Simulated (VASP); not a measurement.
Here is a VASP 6.6.1 calculation.

File INCAR:

```
SYSTEM = Rh
  ALGO = Fast
  EDIFF = 1E-6
  ENCUT = 520
  GGA = PS
  ISIF = 2
  ISMEAR = 0
  LASPH = .True.
  LCHARG = .False.
  LREAL = .False.
  LWAVE = .False.
  NBANDS = 14
  NELM = 80
  PREC = Accurate
  SIGMA = 0.1
```

Contents of KPOINTS:

```
k-points
0
Gamma
  21 21 21
  0 0 0
```

The input POSCAR:

```
Rh
1.0
    1.7668090177      1.0200676620      1.4431542371
   -1.7668090177      1.0200676620      1.4431542371
    0.0000000000     -2.0401353240      1.4431542371
Rh
1
Direct
    0.5000000000      0.5000000000      0.5000000000
```

Potentials or basis: VASP PAW PBE potentials, release 64 (Rh_pv).

Launch:

```bash
$ cat potpaw_PBE.64/Rh_pv/POTCAR > POTCAR
$ mpirun -np 1 vasp_std > vasp.out
```

**Question.** Estimate the band gap on the k mesh.

**Answer.** Zero (an odd number of electrons rules out a gap without spin polarisation).

**Question.** Estimate the pressure.

**Answer.** 0.0 GPa.

Caveat: the PAW data sets were made with another functional, which shifts forces and pressure a little.

Time and hardware: the PBEsol single point behind this took 65 s on one MPI rank of AMD EPYC 9R45 (Zen 5). The host was shared with other jobs, which can slow a run.
